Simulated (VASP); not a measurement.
Se: single point with PBEsol+D3(BJ)

The system is Se.

```
Se
1.0
     3.97166    0.00000    0.00000
    -1.98583    3.43956    0.00000
     0.00000    0.00000    4.65677
Se
3
Direct
  0.26108 0.00000 0.33333
  0.00000 0.26108 0.66667
  0.73892 0.73892 0.00000
```

| Item | Value |
| --- | --- |
| Program | VASP 6.6.1 |
| Task | single point |
| Functional | PBEsol |
| Dispersion | D3(BJ) |
| Potentials or basis | VASP PAW PBE potentials, release 64 (Se) |
| Cutoff | 520 eV |
| k mesh | 12 × 12 × 8 |
| Occupations | gaussian, width 0.03 eV |
| Spin | no spin polarisation |
| Dipole correction | no |
| Further INCAR settings | ALGO = Normal; EDIFF = 1e-06; NBANDS = 16 |

- Pressure: 8.0 GPa
- Largest force: 0.589 eV/Å
- Band gap on the k mesh: zero (bands 9 and 10 overlap by 0.17 eV)
- Dispersion energy per atom: -0.355 eV

Forces on the atoms (eV/Å):
```
Se   0.589  0.000  0.000
Se  -0.294  0.510  0.000
Se  -0.294 -0.510  0.000
```

Stress tensor (GPa, compression positive):
```
 5.74  0.00  0.00
 0.00  5.74  0.00
 0.00  0.00 12.51
```

Levels at points of the mesh, in eV from the Fermi level:
| k point | band 5 | band 6 | band 7 | band 8 | band 9 | band 10 | band 11 | band 12 | band 13 | band 14 |
| --- | --- | --- | --- | --- | --- | --- | --- | --- | --- | --- |
| (0.00, 0.00, 0.00) | -4.23 | -4.23 | -2.98 | -2.98 | -1.55 | 1.26 | 1.33 | 1.33 | 5.78 | 5.78 |
| (0.50, 0.00, 0.00) | -6.14 | -5.17 | -4.47 | -1.94 | -1.44 | 1.05 | 1.05 | 3.16 | 4.64 | 7.95 |
| (0.00, 0.00, 0.50) | -4.28 | -4.28 | -2.30 | -2.30 | -2.03 | -0.15 | -0.15 | 0.27 | 5.23 | 5.62 |
| (0.50, 0.00, 0.50) | -5.37 | -5.33 | -3.66 | -2.92 | 0.03 | 1.65 | 2.70 | 2.77 | 5.72 | 7.13 |

Wall time 50 s on 1 thread of AMD EPYC 9R45 96-Core Processor (Zen 5) (shared host), peak memory 0.23 GiB.

Caveat: the stress differs along the axes, from 6 to 13 GPa; the PAW data sets were made with another functional, which shifts forces and pressure a little.
